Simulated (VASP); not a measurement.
Set up this calculation in VASP 6.6.1, as the native input.

* Task: relaxation of cell and atoms
* Functional: PBE
* Potentials or basis: VASP PAW PBE potentials, release 64 (Ta_pv, Si)
* Cutoff: 600 eV
* k mesh: 6 × 6 × 6
* Occupations: gaussian, width 0.1 eV
* Spin: no spin polarisation
* Dipole correction: no
* Further INCAR settings: ALGO = Fast; EDIFF = 1e-06; IBRION = 2; EDIFFG = -0.04; NSW = 90; ISIF = 3

The structure of Ta2Si lies in POSCAR:

```
Ta2Si
1.0
    0.0000000000      2.8776833460      2.8776833460
    2.8776833460      0.0000000000      2.8776833460
    2.8776833460      2.8776833460      0.0000000000
Ta Si
2 1
Direct
    0.2500000000      0.2500000000      0.2500000000
    0.7500000000      0.7500000000      0.7500000000
    0.0000000000      0.0000000000      0.0000000000
```

One way to write it, as run:

INCAR

```
  PREC = Accurate
  ENCUT = 600
  EDIFF = 1E-6
  ISMEAR = 0
  SIGMA = 0.1
  LREAL = False
  LASPH = True
  NELM = 80
  ALGO = Fast
  ISIF = 3
  LWAVE = False
  LCHARG = False
  GGA = PE
  IBRION = 2
  NSW = 90
  EDIFFG = -0.04
```

KPOINTS

```
Automatic mesh
0
Gamma
  6 6 6
```

Potentials or basis: VASP PAW PBE potentials, release 64 (Ta_pv, Si).

The run is started by

```bash
$ cat potpaw_PBE.64/Ta_pv/POTCAR potpaw_PBE.64/Si/POTCAR > POTCAR
$ mpirun -np 1 vasp_std > vasp.out
```

Results of the run:

```json
{"Relaxed volume": "18.42 Å³/atom", "Relaxed cell": "a = 4.275 Å, b = 4.275 Å, c = 4.275 Å, α = 60.00°, β = 60.00°, γ = 60.00°", "Space group after relaxing (to 0.1 Å)": "Fm-3m (No. 225)", "Energy gained by relaxing": "240.7 meV/atom", "Ionic steps": "5", "Pressure after relaxing": "0.2 GPa", "Band gap on the k mesh": "zero (bands 13 and 14 overlap by 2.03 eV)"}
```

Caveat: the volume moved by over 15 % at a fixed basis, so the end points are rough; spin-orbit coupling is left out, which moves the levels of the heavy elements.

It took 4 min on 1 thread of Intel Xeon 8259CL, with other jobs on the host, peak memory 0.22 GiB.
